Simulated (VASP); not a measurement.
# MoS2 in VASP: a series of runs

The runs below take MoS2 through single point, with PBE, r2SCAN.

All numbers are computed with VASP 6.6.1; they aren't measurements. Logs are shortened: lines on timing, memory, paths and dates and some standing lists are left out, and cuts for length are marked.

**1. The cell of the first run**

The cell holds a slab with vacuum, 3 atoms: a = 3.184 Å, b = 3.184 Å, c = 30.573 Å, α = 90.00°, β = 90.00°, γ = 120.00°.

**2. Single point, PBE**

INCAR reads:

```
  ALGO = Normal
  DIPOL = 0.5 0.5 0.294
  EDIFF = 1E-6
  ENCUT = 520
  GGA = PE
  IDIPOL = 3
  ISIF = 2
  ISMEAR = 0
  LASPH = True
  LCHARG = False
  LDIPOL = True
  LREAL = False
  LWAVE = False
  NBANDS = 20
  NELM = 80
  PREC = Accurate
  SIGMA = 0.01
```

KPOINTS reads:

```
k-points
0
Gamma
  12 12 1
```

POSCAR reads:

```
MoS2
1.0
    3.1838772218      0.0000000000      0.0000000000
   -1.5919386109      2.7573185566      0.0000000000
    0.0000000000      0.0000000000     30.5725179208
Mo S
1 2
Direct
    0.3333333333      0.6666666667      0.2943820337
    0.6666666667      0.3333333333      0.3451609907
    0.6666666667      0.3333333333      0.2436030767
```

Potentials or basis: VASP PAW PBE potentials, release 64 (Mo_sv, S).

Command:

```bash
> cat potpaw_PBE.64/Mo_sv/POTCAR potpaw_PBE.64/S/POTCAR > POTCAR
> mpirun -np 1 vasp_std > vasp.out
```

OUTCAR:

```text
EDIFF = 1E-6
   ENCUT = 520
   GGA = PE
   ISIF = 2
   ISMEAR = 0
   LASPH = True
   LREAL = False
   NELM = 80
   PREC = Accurate

 ion  position               nearest neighbor table
   1  0.333  0.667  0.294-   2 2.41   3 2.41   2 2.41   3 2.41   2 2.41   3 2.41
   2  0.667  0.333  0.345-   1 2.41   1 2.41   1 2.41
   3  0.667  0.333  0.244-   1 2.41   1 2.41   1 2.41

  LATTYP: Found a hexagonal cell.
 ALAT       =     3.1838772218
 C/A-ratio  =     9.6022917314

  Lattice vectors:

 A1 = (   3.1838772218,   0.0000000000,   0.0000000000)
 A2 = (  -1.5919386109,   2.7573185566,   0.0000000000)
 A3 = (   0.0000000000,   0.0000000000,  30.5725179208)

Analysis of symmetry for initial positions (statically):
=====================================================================
 Subroutine PRICEL returns:
 Original cell was already a primitive cell.

 Routine SETGRP: Setting up the symmetry group for a
 hexagonal supercell.

 Subroutine GETGRP returns: Found 12 space group operations
 (whereof  6 operations were pure point group operations)
 out of a pool of 24 trial point group operations.

The static configuration has the point symmetry C_3v.
 The point group associated with its full space group is D_3h.

Analysis of symmetry for dynamics (positions and initial velocities):
=====================================================================
 Subroutine PRICEL returns:
 Original cell was already a primitive cell.

 Routine SETGRP: Setting up the symmetry group for a
 hexagonal supercell.

 Subroutine GETGRP returns: Found 12 space group operations
 (whereof  6 operations were pure point group operations)
 out of a pool of 24 trial point group operations.

The dynamic configuration has the point symmetry C_3v.
 The point group associated with its full space group is D_3h.

 Subroutine INISYM returns: Found 12 space group operations
 (whereof  6 operations are pure point group operations),
 and found     1 'primitive' translations

----------------------------------------------------------------------------------------

                                     Primitive cell

  volume of cell :     268.3950

  direct lattice vectors                    reciprocal lattice vectors
     3.183877222  0.000000000  0.000000000     0.314082463  0.181335595  0.000000000
    -1.591938611  2.757318557  0.000000000     0.000000000  0.362671189  0.000000000
     0.000000000  0.000000000 30.572517921     0.000000000  0.000000000  0.032709115

  length of vectors
     3.183877222  3.183877222 30.572517921     0.362671189  0.362671189  0.032709115

  position of ions in fractional coordinates (direct lattice)
     0.333333333  0.666666667  0.294382034
     0.666666667  0.333333333  0.345160991
     0.666666667  0.333333333  0.243603077

  ion indices of the primitive-cell ions
   primitive index   ion index
                 1           1
                 2           2
                 3           3

----------------------------------------------------------------------------------------

 KPOINTS: k-points

Automatic generation of k-mesh.
 Grid dimensions read from file:
 generate k-points for:   12   12    1

 Generating k-lattice:

  Cartesian coordinates                     Fractional coordinates (reciprocal lattice)
     0.026173539  0.015111300  0.000000000     0.083333333  0.000000000  0.000000000
     0.000000000  0.030222599  0.000000000     0.000000000  0.083333333  0.000000000
     0.000000000  0.000000000  0.032709115     0.000000000  0.000000000  1.000000000

  Length of vectors
     0.030222599  0.030222599  0.032709115

  Shift w.r.t. Gamma in fractional coordinates (k-lattice)
     0.000000000  0.000000000  0.000000000

 Subroutine IBZKPT returns following result:
 ===========================================

 Found     19 irreducible k-points:

 Following reciprocal coordinates:
            Coordinates               Weight
  0.000000  0.000000  0.000000      1.000000
  0.083333  0.000000  0.000000      6.000000
  0.166667  0.000000  0.000000      6.000000
  0.250000  0.000000  0.000000      6.000000
  0.333333  0.000000  0.000000      6.000000
  0.416667 -0.000000  0.000000      6.000000
[... 11 lines left out ...]
  0.333333  0.250000  0.000000     12.000000
  0.333333  0.333333  0.000000      2.000000
   k-points           NKPTS =     19   k-points in BZ     NKDIM =     19   number of bands    NBANDS=     20
   number of dos      NEDOS =    301   number of ions     NIONS =      3
   total plane-waves  NPLWV = 138240
   dimension x,y,z NGX =    24 NGY =   24 NGZ =  240
   dimension x,y,z NGXF=    48 NGYF=   48 NGZF=  480
   ions per type =               1   2
   NGX,Y,Z   is equivalent  to a cutoff of  12.53, 12.53, 13.05 a.u.
   NGXF,Y,Z  is equivalent  to a cutoff of  25.06, 25.06, 26.10 a.u.
 SYSTEM =  unknown system
   PREC   = accura    normal or accurate (medium, high low for compatibility)
   ISTART =      0    job   : 0-new  1-cont  2-samecut
   ICHARG =      2    charge: 1-file 2-atom 10-const
   ISPIN  =      1    spin polarized calculation?
   LNONCOLLINEAR =      F non collinear calculations
   LSORBIT =      F    spin-orbit coupling
   LASPH  =      T    aspherical Exc in radial PAW
   ENCUT  =  520.0 eV  38.22 Ry    6.18 a.u.   5.92  5.92 56.84*2*pi/ulx,y,z
   NELM   =     80;   NELMIN=  2; NELMDL= -5     # of ELM steps
   EDIFF  = 0.1E-05   stopping-criterion for ELM
   LREAL  =      F    real-space projection
   EDIFFG = 0.1E-04   stopping-criterion for IOM
   NSW    =      0    number of steps for IOM
   IBRION =     -1    ionic relax: 0-MD 1-quasi-New 2-CG
   NFREE  =      0    steps in history (QN), initial steepest desc. (CG)
   ISIF   =      2    stress and relaxation
   ISYM   =      2    0-nonsym 1-usesym 2-fastsym
   POTIM  = 0.5000    time-step for ionic-motion
   TEBEG  =    0.0;   TEEND  =   0.0 temperature during run
   PSTRESS=    0.0 pullay stress
   NELECT =      26.0000    total number of electrons
   NUPDOWN=      -1.0000    fix difference up-down
   EMIN   =  10.00;   EMAX   =-10.00  energy-range for DOS
   EFERMI =   0.00;   METHOD = LEGACY
   ISMEAR =     0;   SIGMA  =   0.01  broadening in eV -4-tet -1-fermi 0-gaus
   EFERMI_NEDOS =   21; number of points for ismear=-14 and -15
   IALGO  =     38    algorithm
   IMIX   =      4    mixing-type and parameters
     AMIX     =   0.40;   BMIX     =  1.00
     AMIX_MAG =   1.60;   BMIX_MAG =  1.00
  volume/ion in A,a.u.               =      89.47       603.74
  Fermi-wavevector in a.u.,A,eV,Ry     =   0.751867  1.420823  7.691431  0.565304
  Thomas-Fermi vector in A             =   1.848947
   LORBIT       =      0    0 simple, 1 ext, 2 COOP (PROOUT), +10 PAW based schemes
   GGA     = PE    functional components
   LHFCALC =     F    Hartree Fock is set to
   AEXX    =    0.0000 exact exchange contribution
   IVDW    =     0    specifies the selected vdW correction
   LEPSILON=     F    determine dielectric tensor
   LRPA    =     F    only Hartree local field effects (RPA)
 non-spin polarized calculation
 Gauss-broadening in eV      SIGMA  =   0.01
  energy-cutoff  :      520.00
  volume of cell :      268.40
 maximum number of plane-waves:      7273
 NGX is ok and might be reduce to    24
   NGX = 11   NGY = 11   NGZ =113

 dipolmoment           0.000000      0.000000     -0.000007 electrons x Angstroem

 number of electron      25.9999999 magnetization

 dipolmoment           0.000000      0.000000      0.000002 electrons x Angstroem

 Free energy of the ion-electron system (eV)
  ---------------------------------------------------
  ext. energy  EPLUGINS =         0.00000000
  ---------------------------------------------------
  free energy    TOTEN  =       -21.85089374 eV

  energy without entropy =      -21.85089374  energy(sigma->0) =      -21.85089374

 E-fermi :  -3.2811     XC(G=0):  -2.5193

 val. band max:       -3.3472077071   @ k =   0.0000   0.0000   0.0000
 cond. band min:      -1.7400658409   @ k =   0.3333   0.3333   0.0000
 fundamental gap:      1.6071418662
 Fermi energy:        -3.2810793630

 k-point     1 :       0.0000    0.0000    0.0000
  band No.  band energies     occupation
      1     -64.2425      2.00000
      2     -38.3838      2.00000
      3     -38.1831      2.00000
      4     -38.1831      2.00000
      5     -17.4794      2.00000
      6     -16.1457      2.00000
[... 12 lines left out ...]
     19       2.1929      0.00000
     20       2.5840      0.00000

 k-point     2 :       0.0833    0.0000    0.0000
  band No.  band energies     occupation
      1     -64.2400      2.00000
      2     -38.3789      2.00000
      3     -38.2086      2.00000
      4     -38.1889      2.00000
      5     -17.3770      2.00000
      6     -16.1047      2.00000
[... 12 lines left out ...]
     19       2.3288      0.00000
     20       2.7336      0.00000

 k-point     3 :       0.1667    0.0000    0.0000
  band No.  band energies     occupation
      1     -64.2331      2.00000
      2     -38.3652      2.00000
      3     -38.2779      2.00000
      4     -38.2047      2.00000
      5     -17.0858      2.00000
      6     -15.9881      2.00000
[... 12 lines left out ...]
     19       2.7252      0.00000
     20       3.1485      0.00000

 k-point     4 :       0.2500    0.0000    0.0000
  band No.  band energies     occupation
      1     -64.2238      2.00000
      2     -38.3713      2.00000
      3     -38.3465      2.00000
      4     -38.2262      2.00000
      5     -16.6555      2.00000
      6     -15.8172      2.00000
[... 314 lines left out ...]
 k-point    18 :       0.3333    0.2500    0.0000
  band No.  band energies     occupation
      1     -64.2016      2.00000
      2     -38.4907      2.00000
      3     -38.3766      2.00000
      4     -38.3020      2.00000
      5     -15.4273      2.00000
      6     -15.3044      2.00000
[... 12 lines left out ...]
     19       4.8610      0.00000
     20       5.9313      0.00000

 k-point    19 :       0.3333    0.3333    0.0000
  band No.  band energies     occupation
      1     -64.2004      2.00000
      2     -38.4633      2.00000
      3     -38.4196      2.00000
      4     -38.2995      2.00000
      5     -15.3499      2.00000
      6     -15.2647      2.00000
[... 12 lines left out ...]
     19       4.2786      0.00000
     20       6.2467      0.00000

------------------------ aborting loop because EDIFF is reached ----------------------------------------

 vacuum level on the upper side and lower side of the slab       (xc-potential included)        -0.007        -0.007

  FORCE on cell =-STRESS in cart. coord.  units (eV):
  Direction    XX          YY          ZZ          XY          YZ          ZX
  --------------------------------------------------------------------------------------
  -------------------------------------------------------------------------------------
  Total        0.1946417      0.1946417      0.5531132      0.0000000      0.0000000      0.0000000
  in kB        1.1619088      1.1619088      3.3017951      0.0000000      0.0000000      0.0000000
  external PRESSURE =       1.8752043 kB  Pullay stress =       0.0000000 kB

 VOLUME and BASIS-vectors are now :
 -----------------------------------------------------------------------------
  energy-cutoff  :      520.00
  volume of cell :      268.40
      direct lattice vectors                 reciprocal lattice vectors
     3.183877222  0.000000000  0.000000000     0.314082463  0.181335595  0.000000000
    -1.591938611  2.757318557  0.000000000     0.000000000  0.362671189  0.000000000
     0.000000000  0.000000000 30.572517921     0.000000000  0.000000000  0.032709115

 POSITION                                       TOTAL-FORCE (eV/Angst)
 -----------------------------------------------------------------------------------
     -0.00000      1.83821      9.00000         0.000000     -0.000000     -0.000000
      1.59194      0.91911     10.55244        -0.000000      0.000000      0.185655
      1.59194      0.91911      7.44756        -0.000000      0.000000     -0.185655
 -----------------------------------------------------------------------------------
    total drift:                                0.000000     -0.000000      0.000061

  FREE ENERGIE OF THE ION-ELECTRON SYSTEM (eV)
  ---------------------------------------------------
  free  energy   TOTEN  =       -21.8508937449 eV

  energy  without entropy=      -21.8508937449  energy(sigma->0) =      -21.85089374

 vacuum level on the upper side and lower side of the slab         2.539         2.539
```

Wall time 91 s (1 thread of Intel Xeon Platinum 8488C (Sapphire Rapids), shared host); peak memory 0.41 GiB.

Results:

| Property | Result |
| --- | --- |
| Free energy | -21.8509 eV |
| Largest force | 0.186 eV/Å |
| Band gap on the k mesh | 1.61 eV (least direct gap 1.66 eV) |

Forces on the atoms (eV/Å):
```
Mo   0.000  0.000  0.000
S    0.000  0.000  0.186
S    0.000  0.000 -0.186
```

**3. Single point, r2SCAN**

POSCAR is that of step 2.

INCAR.step1 reads:

```
SYSTEM = MoS2
PREC = Accurate
ENCUT = 520
ISMEAR = 0
SIGMA = 0.01
LREAL = .False.
LASPH = .True.
NELM = 100
LDIPOL = .True.
IDIPOL = 3
DIPOL = 0.5 0.5 0.294
NBANDS = 20
GGA = PE
ALGO = Normal
EDIFF = 1E-4
LWAVE = .True.
LCHARG = .False.
```

INCAR.step2 reads:

```
SYSTEM = MoS2
PREC = Accurate
ENCUT = 520
EDIFF = 1E-6
ISMEAR = 0
SIGMA = 0.01
LREAL = .False.
LASPH = .True.
NELM = 100
ALGO = Normal
ISIF = 2
LWAVE = .False.
LCHARG = .True.
LDIPOL = .True.
IDIPOL = 3
DIPOL = 0.5 0.5 0.294
METAGGA = R2SCAN
LMIXTAU = .True.
LELF = .True.
LVHAR = .True.
LVACPOTAV = .True.
NBANDS = 20
ISTART = 1
```

KPOINTS reads:

```
Automatic mesh
0
Gamma
  12 12 1
  0 0 0
```

Potentials or basis: VASP PAW PBE potentials, release 64 (Mo_sv, S).

Command:

```bash
> cat potpaw_PBE.64/Mo_sv/POTCAR potpaw_PBE.64/S/POTCAR > POTCAR
> cp INCAR.step1 INCAR
> mpirun -np 1 vasp_std > vasp.out
> cp INCAR.step2 INCAR
> mpirun -np 1 vasp_std > vasp.out
```

OUTCAR:

```text
SYSTEM = MoS2
   PREC = Accurate
   ENCUT = 520
   EDIFF = 1E-6
   ISMEAR = 0
   LREAL = .False.
   LASPH = .True.
   NELM = 100
   ISIF = 2
   METAGGA = R2SCAN
   ISTART = 1

 ion  position               nearest neighbor table
   1  0.333  0.667  0.294-   2 2.41   3 2.41   2 2.41   3 2.41   2 2.41   3 2.41
   2  0.667  0.333  0.345-   1 2.41   1 2.41   1 2.41
   3  0.667  0.333  0.244-   1 2.41   1 2.41   1 2.41

[... 634 lines left out ...]

  FORCE on cell =-STRESS in cart. coord.  units (eV):
  Direction    XX          YY          ZZ          XY          YZ          ZX
  --------------------------------------------------------------------------------------
  -------------------------------------------------------------------------------------
  Total        0.0116643      0.0116643     -0.0149130      0.0000000      0.0000000      0.0000000
  in kB        0.0696299      0.0696299     -0.0890230      0.0000000      0.0000000      0.0000000
  external PRESSURE =       0.0167456 kB  Pullay stress =       0.0000000 kB

 VOLUME and BASIS-vectors are now :
 -----------------------------------------------------------------------------
  energy-cutoff  :      520.00
  volume of cell :      268.40
      direct lattice vectors                 reciprocal lattice vectors
     3.183877222  0.000000000  0.000000000     0.314082463  0.181335595  0.000000000
    -1.591938611  2.757318557  0.000000000     0.000000000  0.362671189  0.000000000
     0.000000000  0.000000000 30.572517921     0.000000000  0.000000000  0.032709115

 POSITION                                       TOTAL-FORCE (eV/Angst)
 -----------------------------------------------------------------------------------
     -0.00000      1.83821      9.00000         0.000000     -0.000000      0.000000
      1.59194      0.91911     10.55244        -0.000000      0.000000      0.000963
      1.59194      0.91911      7.44756        -0.000000      0.000000     -0.000963
 -----------------------------------------------------------------------------------
    total drift:                               -0.000000     -0.000000      0.000077

  FREE ENERGIE OF THE ION-ELECTRON SYSTEM (eV)
  ---------------------------------------------------
  free  energy   TOTEN  =       -45.0010858275 eV

  energy  without entropy=      -45.0010858275  energy(sigma->0) =      -45.00108583

 vacuum level on the upper side and lower side of the slab         2.562         2.562
```

Wall time 5.5 min (1 thread of Intel Xeon Platinum 8488C (Sapphire Rapids), shared host); peak memory 0.43 GiB.

Results:

* Free energy: -45.0011 eV
* Band gap on the k mesh: 1.69 eV (least direct gap 1.77 eV)
* Ionisation potential of the upper face: 6.09 eV

Caveat: the PAW data sets were made with another functional, which shifts forces and pressure a little.
